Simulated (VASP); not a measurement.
A run of VASP 6.6.1:

The input INCAR:

```
PREC = Accurate
ENCUT = 520
EDIFF = 1E-6
ISMEAR = 0
SIGMA = 0.03
LREAL = Auto
LASPH = True
NELM = 120
ALGO = Normal
ISIF = 2
LWAVE = False
LCHARG = False
GGA = RP
NBANDS = 260
GGA_COMPAT = False
NELMDL = -8
```

File KPOINTS:

```
regular mesh
0
Gamma
  1 1 1
```

Contents of POSCAR:

```
Ga24BN24Cl3
1.0
    9.5670000000      0.0000000000      0.0000000000
    0.0000000000     10.3700000000      0.0000000000
    0.0000000000      0.0000000000     19.1823400000
Ga N B Cl
24 24 1 3
Direct
    0.1666670000      0.0000000000      0.1303280000
    0.0000000000      0.2500000000      0.1783190000
    0.0028480700      0.0032771400      0.2816784700
    0.1678914400      0.2683105200      0.3103852200
    0.1666670000      0.5000000000      0.1303280000
    0.0000000000      0.7500000000      0.1783190000
    0.0001615800      0.5033620800      0.2816660500
    0.1693206600      0.7650348600      0.3126908500
    0.5000000000      0.0000000000      0.1303280000
    0.3333330000      0.2500000000      0.1783190000
    0.3301188500      0.0041048000      0.2784700700
    0.4979821800      0.2665452900      0.3148575800
    0.5000000000      0.5000000000      0.1303280000
    0.3333330000      0.7500000000      0.1783190000
    0.3338318600      0.5068011600      0.2807396800
    0.4966848800      0.7478793600      0.3306132800
    0.8333330000      0.0000000000      0.1303280000
    0.6666670000      0.2500000000      0.1783190000
    0.6753543300      0.0037956200      0.2759273200
    0.8323786300      0.2677412600      0.3112518500
    0.8333330000      0.5000000000      0.1303280000
    0.6666670000      0.7500000000      0.1783190000
    0.6662311600      0.5054808900      0.2812705300
    0.8325477200      0.7653183800      0.3118649800
    0.1666670000      0.1885000000      0.1303280000
    0.0000000000      0.4385000000      0.1783190000
    0.0000254600      0.1890213900      0.2811496600
    0.1678295400      0.4428107600      0.3212405000
    0.1666670000      0.6885000000      0.1303280000
    0.0000000000      0.9385000000      0.1783190000
    0.0006756600      0.6892986700      0.2814609200
    0.1693369800      0.9411387600      0.3226190400
    0.5000000000      0.1885000000      0.1303280000
    0.3333330000      0.4385000000      0.1783190000
    0.3335589000      0.1885872600      0.2778893100
    0.4997298300      0.4421382100      0.3196571800
    0.5000000000      0.6885000000      0.1303280000
    0.3333330000      0.9385000000      0.1783190000
    0.3361650600      0.6941431300      0.2774679400
    0.5017174700      0.9440870800      0.3309834200
    0.8333330000      0.1885000000      0.1303280000
    0.6666670000      0.4385000000      0.1783190000
    0.6649992100      0.1878647900      0.2807850500
    0.8327229100      0.4424577300      0.3216544600
    0.8333330000      0.6885000000      0.1303280000
    0.6666670000      0.9385000000      0.1783190000
    0.6624206300      0.6930390100      0.2820907200
    0.8350922100      0.9411199400      0.3202825300
    0.5294503000      0.9937726200      0.3981959100
    0.4339109700      0.6880381900      0.4366179500
    0.6493408700      0.9321119800      0.4590554500
    0.4537555100      1.1456380300      0.4310415800
```

Potentials or basis: VASP PAW PBE potentials, release 64 (Ga_d, N, B, Cl).

Launch:

```console
$ cat potpaw_PBE.64/Ga_d/POTCAR potpaw_PBE.64/N/POTCAR potpaw_PBE.64/B/POTCAR potpaw_PBE.64/Cl/POTCAR > POTCAR
$ mpirun -np 1 vasp_gam > vasp.out
```

Hardware: 1 thread of AMD EPYC 7R13 Processor (Zen 3), on a shared host.

Q: How long does it take, and how much memory?

A: It took 45 min on 1 thread of AMD EPYC 7R13 Processor (Zen 3), on a shared host, peak memory 1.6 GiB. Counts: scf iterations 35, k points 1.
